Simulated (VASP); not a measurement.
# Zr (I4_1/amd) in VASP: relaxation of cell and atoms with PBE

Aim: the relaxation of cell and atoms of Zr with PBE.

All numbers are computed with VASP 6.6.1; they aren't measurements. Logs are shortened: lines on timing, memory, paths and dates and some standing lists are left out, and cuts for length are marked.

## Step 1: The cell of the first run

It takes space group I4_1/amd (No. 141, tetragonal). The conventional cell has a = 5.597 Å, b = 5.597 Å, c = 3.078 Å, α = 90.00°, β = 90.00°, γ = 90.00°. Within 3.8 Å of Zr (site symmetry -4m2) lie 10 Zr at 2.90 to 3.63 Å.

## Step 2: Relaxation of cell and atoms, PBE

File INCAR:

```
PREC     = Accurate       # precision mode
ENCUT    = 500            # plane-wave cutoff, eV
EDIFF    = 1E-7           # SCF threshold, eV
ISMEAR   = -1             # smearing method
SIGMA    = 0.1            # smearing width, eV
LREAL    = False          # projectors in reciprocal space
LASPH    = True           # aspherical terms in the spheres
NELM     = 120            # most SCF steps
ALGO     = Normal         # electronic algorithm
ISIF     = 3              # what is computed and relaxed
LWAVE    = False          # write WAVECAR
LCHARG   = False          # write CHGCAR
GGA      = PE             # functional
IBRION   = 2              # ionic algorithm
NSW      = 60             # ionic steps
EDIFFG   = -0.005         # ionic threshold
GGA_COMPAT= False        
NELMIN   = 4
```

File KPOINTS:

```
Automatic mesh
0
Gamma
  14 14 14
```

File POSCAR:

```
Zr
1.0
   -2.7983315663      2.7983315663      1.5390823615
    2.7983315663     -2.7983315663      1.5390823615
    2.7983315663      2.7983315663     -1.5390823615
Zr
2
Direct
   -0.3750000000     -0.1250000000     -0.2500000000
    0.3750000000      0.1250000000      0.2500000000
```

Potentials or basis: VASP PAW PBE potentials, release 64 (Zr_sv).

On the command line:

```sh
$ cat potpaw_PBE.64/Zr_sv/POTCAR > POTCAR
$ mpirun -np 1 vasp_std > vasp.out
```

OUTCAR:

```text
PREC = Accurate
   ENCUT = 500
   EDIFF = 1E-7
   ISMEAR = -1
   LREAL = False
   LASPH = True
   NELM = 120
   ISIF = 3
   GGA = PE
   IBRION = 2
   NSW = 60
   EDIFFG = -0.005
   NELMIN = 4

 ion  position               nearest neighbor table
   1  0.625  0.875  0.750-   2 2.90   2 2.90   2 2.90   2 2.90   2 3.63   2 3.63   2 3.63   2 3.63

   2  0.375  0.125  0.250-   1 2.90   1 2.90   1 2.90   1 2.90   1 3.63   1 3.63   1 3.63   1 3.63

  LATTYP: Found a body centered tetragonal cell.
 ALAT       =     5.5966631326
 C/A-ratio  =     0.5500000000

  Lattice vectors:

 A1 = (  -2.7983315663,   2.7983315663,   1.5390823615)
 A2 = (   2.7983315663,  -2.7983315663,   1.5390823615)
 A3 = (   2.7983315663,   2.7983315663,  -1.5390823615)

Analysis of symmetry for initial positions (statically):
=====================================================================
 Subroutine PRICEL returns:
 Original cell was already a primitive cell.

 Routine SETGRP: Setting up the symmetry group for a
 body centered tetragonal supercell.

 Subroutine GETGRP returns: Found 16 space group operations
 (whereof  4 operations were pure point group operations)
 out of a pool of 16 trial point group operations.

The static configuration has the point symmetry C_2h.
 The point group associated with its full space group is D_4h.

Analysis of symmetry for dynamics (positions and initial velocities):
=====================================================================
 Subroutine PRICEL returns:
 Original cell was already a primitive cell.

 Routine SETGRP: Setting up the symmetry group for a
 body centered tetragonal supercell.

 Subroutine GETGRP returns: Found 16 space group operations
 (whereof  4 operations were pure point group operations)
 out of a pool of 16 trial point group operations.

The dynamic configuration has the point symmetry C_2h.
 The point group associated with its full space group is D_4h.

 Subroutine INISYM returns: Found 16 space group operations
 (whereof  4 operations are pure point group operations),
 and found     1 'primitive' translations

----------------------------------------------------------------------------------------

                                     Primitive cell

  volume of cell :      48.2081

  direct lattice vectors                    reciprocal lattice vectors
    -2.798331566  2.798331566  1.539082361     0.000000000  0.178677897  0.324868904
     2.798331566 -2.798331566  1.539082361     0.178677897  0.000000000  0.324868904
     2.798331566  2.798331566 -1.539082361     0.178677897  0.178677897  0.000000000

  length of vectors
     4.246185774  4.246185774  4.246185774     0.370763531  0.370763531  0.252688706

  position of ions in fractional coordinates (direct lattice)
     0.625000000  0.875000000  0.750000000
     0.375000000  0.125000000  0.250000000

  ion indices of the primitive-cell ions
   primitive index   ion index
                 1           1
                 2           2

----------------------------------------------------------------------------------------

 KPOINTS: Automatic mesh

Automatic generation of k-mesh.
 Grid dimensions read from file:
 generate k-points for:   14   14   14

 Generating k-lattice:

  Cartesian coordinates                     Fractional coordinates (reciprocal lattice)
     0.000000000  0.012762707  0.023204922     0.071428571  0.000000000  0.000000000
     0.012762707  0.000000000  0.023204922     0.000000000  0.071428571  0.000000000
     0.012762707  0.012762707  0.000000000     0.000000000  0.000000000  0.071428571

  Length of vectors
     0.026483109  0.026483109  0.018049193

  Shift w.r.t. Gamma in fractional coordinates (k-lattice)
     0.000000000  0.000000000  0.000000000

 Subroutine IBZKPT returns following result:
 ===========================================

 Found    244 irreducible k-points:

 Following reciprocal coordinates:
            Coordinates               Weight
  0.000000  0.000000  0.000000      1.000000
  0.071429  0.000000  0.000000      8.000000
  0.142857  0.000000 -0.000000      8.000000
  0.214286  0.000000  0.000000      8.000000
  0.285714  0.000000 -0.000000      8.000000
  0.357143  0.000000  0.000000      8.000000
[... 16 lines left out ...]
  0.214286  0.142857  0.000000     16.000000
  0.285714  0.142857 -0.000000     16.000000
 [... further k-points ...]
   k-points           NKPTS =    244   k-points in BZ     NKDIM =    244   number of bands    NBANDS=     16
   number of dos      NEDOS =    301   number of ions     NIONS =      2
   total plane-waves  NPLWV =  32768
   dimension x,y,z NGX =    32 NGY =   32 NGZ =   32
   dimension x,y,z NGXF=    64 NGYF=   64 NGZF=   64
   ions per type =               2
   NGX,Y,Z   is equivalent  to a cutoff of  12.53, 12.53, 12.53 a.u.
   NGXF,Y,Z  is equivalent  to a cutoff of  25.06, 25.06, 25.06 a.u.
 SYSTEM =  unknown system
   PREC   = accura    normal or accurate (medium, high low for compatibility)
   ISTART =      0    job   : 0-new  1-cont  2-samecut
   ICHARG =      2    charge: 1-file 2-atom 10-const
   ISPIN  =      1    spin polarized calculation?
   LNONCOLLINEAR =      F non collinear calculations
   LSORBIT =      F    spin-orbit coupling
   LASPH  =      T    aspherical Exc in radial PAW
   ENCUT  =  500.0 eV  36.75 Ry    6.06 a.u.   7.74  7.74  7.74*2*pi/ulx,y,z
   NELM   =    120;   NELMIN=  4; NELMDL= -5     # of ELM steps
   EDIFF  = 0.1E-06   stopping-criterion for ELM
   LREAL  =      F    real-space projection
   EDIFFG = -.5E-02   stopping-criterion for IOM
   NSW    =     60    number of steps for IOM
   IBRION =      2    ionic relax: 0-MD 1-quasi-New 2-CG
   NFREE  =      1    steps in history (QN), initial steepest desc. (CG)
   ISIF   =      3    stress and relaxation
   ISYM   =      2    0-nonsym 1-usesym 2-fastsym
   POTIM  = 0.5000    time-step for ionic-motion
   TEBEG  =    0.0;   TEEND  =   0.0 temperature during run
   PSTRESS=    0.0 pullay stress
   NELECT =      24.0000    total number of electrons
   NUPDOWN=      -1.0000    fix difference up-down
   EMIN   =  10.00;   EMAX   =-10.00  energy-range for DOS
   EFERMI =   0.00;   METHOD = LEGACY
   ISMEAR =    -1;   SIGMA  =   0.10  broadening in eV -4-tet -1-fermi 0-gaus
   EFERMI_NEDOS =   21; number of points for ismear=-14 and -15
   IALGO  =     38    algorithm
   IMIX   =      4    mixing-type and parameters
     AMIX     =   0.40;   BMIX     =  1.00
     AMIX_MAG =   1.60;   BMIX_MAG =  1.00
  volume/ion in A,a.u.               =      24.10       162.66
  Fermi-wavevector in a.u.,A,eV,Ry     =   1.297493  2.451907 22.905262  1.683489
  Thomas-Fermi vector in A             =   2.428882
   LORBIT       =      0    0 simple, 1 ext, 2 COOP (PROOUT), +10 PAW based schemes
   GGA     = PE    functional components
   LHFCALC =     F    Hartree Fock is set to
   AEXX    =    0.0000 exact exchange contribution
   IVDW    =     0    specifies the selected vdW correction
   LEPSILON=     F    determine dielectric tensor
   LRPA    =     F    only Hartree local field effects (RPA)
 conjugate gradient relaxation of ions
 non-spin polarized calculation
  energy-cutoff  :      500.00
  volume of cell :       48.21
 maximum number of plane-waves:      1258
   NGX = 15   NGY = 15   NGZ = 15

--------------------------------------- Ionic step        1  -------------------------------------------

 number of electron      24.0000000 magnetization

 Free energy of the ion-electron system (eV)
  ---------------------------------------------------
  ext. energy  EPLUGINS =         0.00000000
  ---------------------------------------------------
  free energy    TOTEN  =       -16.11322686 eV

  energy without entropy =      -16.01121870  energy(sigma->0) =      -16.06222278

------------------------ aborting loop because EDIFF is reached ----------------------------------------

  FORCE on cell =-STRESS in cart. coord.  units (eV):
  Direction    XX          YY          ZZ          XY          YZ          ZX
  --------------------------------------------------------------------------------------
  -------------------------------------------------------------------------------------
  Total       -0.4704014     -0.4704014     -0.4412042      0.0000000      0.0000000      0.0000000
  in kB      -15.6336007    -15.6336007    -14.6632417      0.0000000      0.0000000      0.0000000
  external PRESSURE =     -15.3101477 kB  Pullay stress =       0.0000000 kB
[... 129 lines left out ...]
  energy  without entropy=      -16.0175228755  energy(sigma->0) =      -16.06772423

--------------------------------------- Ionic step        5  -------------------------------------------

 number of electron      24.0000000 magnetization

 Free energy of the ion-electron system (eV)
  ---------------------------------------------------
  ext. energy  EPLUGINS =         0.00000000
  ---------------------------------------------------
  free energy    TOTEN  =       -16.11793527 eV

  energy without entropy =      -16.01759933  energy(sigma->0) =      -16.06776730

 E-fermi :   8.4198     XC(G=0): -10.9653

 val. band max:        8.4194063720   @ k =  -0.0714   0.3571   0.0714
 cond. band min:       8.4408760353   @ k =   0.1429   0.0714  -0.0000
 fundamental gap:      0.0214696633
 Fermi energy:         8.4198404002

 k-point     1 :       0.0000    0.0000    0.0000
  band No.  band energies     occupation
      1     -40.1432      2.00000
      2     -39.8130      2.00000
      3     -18.6076      2.00000
      4     -18.6076      2.00000
      5     -17.5964      2.00000
      6     -17.5802      2.00000
[... 8 lines left out ...]
     15      11.6305      0.00000
     16      11.6902      0.00000
[... 420 lines left out ...]
  band No.  band energies     occupation
      1     -39.9928      2.00000
      2     -39.8134      2.00000
      3     -18.5648      2.00000
      4     -18.4532      2.00000
      5     -18.3038      2.00000
      6     -18.1658      2.00000
[... 8 lines left out ...]
     15      10.2001      0.00000
     16      12.1955      0.00000

 [... further k-points ...]

------------------------ aborting loop because EDIFF is reached ----------------------------------------

  FORCE on cell =-STRESS in cart. coord.  units (eV):
  Direction    XX          YY          ZZ          XY          YZ          ZX
  --------------------------------------------------------------------------------------
  -------------------------------------------------------------------------------------
  Total       -0.0008961     -0.0008961     -0.0002652      0.0000000      0.0000000      0.0000000
  in kB       -0.0303902     -0.0303902     -0.0089925      0.0000000      0.0000000      0.0000000
  external PRESSURE =      -0.0232576 kB  Pullay stress =       0.0000000 kB
[... 17 lines left out ...]
  FREE ENERGIE OF THE ION-ELECTRON SYSTEM (eV)
  ---------------------------------------------------
  free  energy   TOTEN  =       -16.1179352722 eV

  energy  without entropy=      -16.0175993335  energy(sigma->0) =      -16.06776730

 reached required accuracy - stopping structural energy minimisation
```

It took 6.4 min on 1 thread of AMD EPYC 9R45 (Zen 5), shared host; peak memory 0.27 GiB.

Results:

| Quantity | Value |
| --- | --- |
| Free energy | -16.1179 eV |
| Relaxed volume | 23.62 Å³/atom |
| Relaxed cell | a = 4.215 Å, b = 4.215 Å, c = 4.215 Å, α = 97.58°, β = 97.58°, γ = 137.39° |
| Space group after relaxing (to 0.1 Å) | I4_1/amd (No. 141) |
| Energy gained by relaxing | 2.4 meV/atom |
| Ionic steps | 5 |
| Pressure after relaxing | 0.0 GPa |
| Band gap on the k mesh | zero (bands 12 and 13 overlap by 0.83 eV) |

Step by step:
```
step  energy change (eV)  largest force (eV/Å)  pressure (GPa)  volume (Å³)
   1              0.0000                0.0000           -1.53        48.21
   2             -0.0026                0.0000            1.08        46.62
   3             -0.0047                0.0000            0.00        47.25
   4             -0.0047                0.0000            0.00        47.25
   5             -0.0047                0.0000            0.00        47.24
```

Final structure:
```yaml
crystal:
  lattice:
    - [-2.77706, 2.77706, 1.53149]
    - [2.77706, -2.77706, 1.53149]
    - [2.77706, 2.77706, -1.53149]
  atoms:
    - { symbol: Zr, position: [0.62500, 0.87500, 0.75000] }
    - { symbol: Zr, position: [0.37500, 0.12500, 0.25000] }
```

Levels at points of the mesh, in eV from the Fermi level:
```csv
k point,band 9,band 10,band 11,band 12,band 13,band 14,band 15,band 16
"(0.00, 0.00, 0.00)",-5.09,-2.88,-1.14,-0.72,0.11,3.21,3.21,3.27
"(0.50, 0.00, 0.00)",-2.28,-2.15,-0.91,-0.20,1.31,1.49,1.75,3.29
"(0.50, 0.50, 0.00)",-2.55,-2.55,-0.50,-0.50,0.78,0.78,2.28,2.28
"(0.50, 0.50, 0.50)",-2.18,-2.18,0.09,0.09,0.81,0.81,2.81,2.81
```

The gap in the log of VASP goes by the Fermi energy; the results here count the filled bands.